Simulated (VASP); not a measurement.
SiSn3O8:

```
CELL_PARAMETERS angstrom
3.30155 -3.30948 0.00000
3.30155 3.30948 0.00000
0.00000 0.00000 6.22063
ATOMIC_POSITIONS crystal
Sn 0.50000 0.50000 0.00000
Sn 0.00000 0.00000 0.73896
Sn 0.00000 0.00000 0.26104
O 0.19187 0.19187 0.00000
O 0.80813 0.80813 0.00000
O 0.68266 0.31734 0.72176
O 0.31734 0.68266 0.72176
O 0.21788 0.21788 0.50000
O 0.78212 0.78212 0.50000
O 0.68266 0.31734 0.27824
O 0.31734 0.68266 0.27824
Si 0.50000 0.50000 0.50000
```

- Program: VASP 6.6.1
- Task: relaxation of cell and atoms
- Functional: r2SCAN
- Potentials or basis: VASP PAW PBE potentials, release 64 (Sn_d, O, Si)
- Cutoff: 660 eV
- k mesh: 6 × 6 × 4
- Occupations: fermi-dirac, width 0.02 eV
- Spin: no spin polarisation

At the start: pressure -7.4 GPa; volume 11.33 Å³/atom.

Problem. How do energy, volume and symmetry change on relaxing?

Solution. Over 12 steps the energy falls by 9.1 meV/atom and the volume is 10.94 Å³/atom (-3.4 %); space group Cmmm (No. 65, to 0.1 Å) before and after.

Step by step:
```tsv
step	energy change (eV)	largest force (eV/Å)	pressure (GPa)	volume (Å³)
1	0.0000	0.0821	-7.38	135.94
2	0.1007	0.5260	11.79	125.93
3	-0.1038	0.1448	-0.17	131.64
4	-0.1038	0.1497	-0.01	131.56
5	-0.1092	0.0521	0.07	131.27
6	-0.1092	0.0483	0.08	131.25
7	-0.1096	0.0418	-0.10	131.32
8	-0.1096	0.0294	-0.08	131.31
9	-0.1097	0.0280	0.05	131.24
10	-0.1097	0.0075	0.00	131.27
11	-0.1097	0.0070	-0.01	131.28
12	-0.1097	0.0011	0.01	131.26
```

Final structure:
```
Sn O Si
1.0
     3.25929   -3.26610    0.00000
     3.25929    3.26610    0.00000
     0.00000    0.00000    6.16538
Sn O Si
3 8 1
Direct
  0.50000 0.50000 0.00000
  0.00000 0.00000 0.73891
  0.00000 0.00000 0.26109
  0.19229 0.19229 0.00000
  0.80771 0.80771 0.00000
  0.68364 0.31636 0.72217
  0.31636 0.68364 0.72217
  0.21898 0.21898 0.50000
  0.78102 0.78102 0.50000
  0.68364 0.31636 0.27783
  0.31636 0.68364 0.27783
  0.50000 0.50000 0.50000
```

Caveat: the PAW data sets were made with another functional, which shifts forces and pressure a little.

Run time: the r2SCAN cell relaxation behind this (12 atoms in its input) took 52 min of wall time on 4 MPI ranks of Intel Xeon Platinum 8488C (Sapphire Rapids). Command: `mpirun -np 4 vasp_std > vasp.out`. The host was shared with other jobs.
